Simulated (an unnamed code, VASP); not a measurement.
SiGe3: VASP beside the unnamed code

```
Si Ge
1.0
     2.00947    1.16017    6.54743
    -2.00947    1.16017    6.54743
     0.00000   -2.32034    6.54743
Si Ge
1 3
Direct
  0.00010 0.00010 0.00010
  0.12343 0.12343 0.12343
  0.49979 0.49979 0.49979
  0.62668 0.62668 0.62668
```

Alike in both runs: task relaxation of cell and atoms; functional PBE; k mesh 12 × 12 × 12; occupations gaussian, width 0.01 eV; no spin polarisation.

```csv
,VASP,unnamed code
version,VASP 6.6.1,unnamed code
potentials or method,"VASP PAW PBE potentials, release 64 (Si, Ge_d)","scalar-relativistic, plane waves, PAW"
plane-wave cutoff (eV),500,420
valence electrons in the cell,46,46
```

```csv
,VASP,unnamed code,unnamed code less VASP
"gap on the k mesh at the Fermi level, each at its own relaxed structure (eV)",0.23,0.22,-0.017
relaxed volume (Å³/atom),22.82,22.88,+0.052
relaxed length of the cell vector where the two differ most in proportion (Å),6.948,6.953,+0.0048
```

Run times:

- unnamed code: 143 s of wall time on 1 thread of an Intel Xeon at 2.3 GHz, started by `dft run input.yaml --threads 1 --pin off --max-ram 2304MiB --backend cpu --events-out ev --progress --plain --runs-dir out`.

Each run was timed once on a host shared with other jobs, which can slow it. The unnamed code's time covers its whole relaxation, of 4 steps. The unnamed code was a development build.
